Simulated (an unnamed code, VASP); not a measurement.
In2GaAs3: VASP beside the unnamed code

```
CELL_PARAMETERS angstrom
4.26260 0.00000 0.00000
-2.13130 3.69152 0.00000
0.00000 0.00000 21.08897
ATOMIC_POSITIONS crystal
In 0.33333 0.66667 0.33078
In 0.33333 0.66667 0.00313
In 0.66667 0.33333 0.50313
In 0.66667 0.33333 0.83078
Ga 0.33333 0.66667 0.66671
Ga 0.66667 0.33333 0.16671
As 0.33333 0.66667 0.13056
As 0.33333 0.66667 0.45748
As 0.33333 0.66667 0.78534
As 0.66667 0.33333 0.28534
As 0.66667 0.33333 0.63056
As 0.66667 0.33333 0.95748
```

Alike in both runs: functional PBE; k mesh 12 × 12 × 2; occupations fermi-dirac, width 0.15 eV; no spin polarisation.

The unnamed code relaxed the structure, and its values are those at the end. VASP's run is a single point on that final structure, the one shown.

```csv
,VASP,unnamed code
version,VASP 6.6.1,unnamed code
potentials or method,"VASP PAW PBE potentials, release 64 (In_d, Ga_d, As), cutoff 500 eV","scalar-relativistic, plane waves, PAW"
valence electrons in the cell,108,168
```

```tsv
	VASP	unnamed code	unnamed code less VASP
gap on the k mesh at the Fermi level (eV)	none	none	-
pressure (GPa)	0.1	0.0	-0.07
```

A gap of «none» marks a metal or a gap that the smearing closes. With one functional, cell and mesh, what is left measures potentials, basis and numerics. VASP's potentials hold 108 valence electrons a cell and the unnamed code's 168, so a difference there can come from the potentials and not from the codes.

Run times:

- unnamed code: 217 s of wall time on 4 threads of an Arm Neoverse V2, started by `dft run input.yaml --threads 4 --pin off --max-ram 8192MiB --backend cpu --events-out ev --progress --plain --runs-dir out`.

Each run was timed once on a shared host, so it is rough. The unnamed code's time covers its whole relaxation, of 5 steps. The unnamed code was a development build. These times show the scale of the cost.
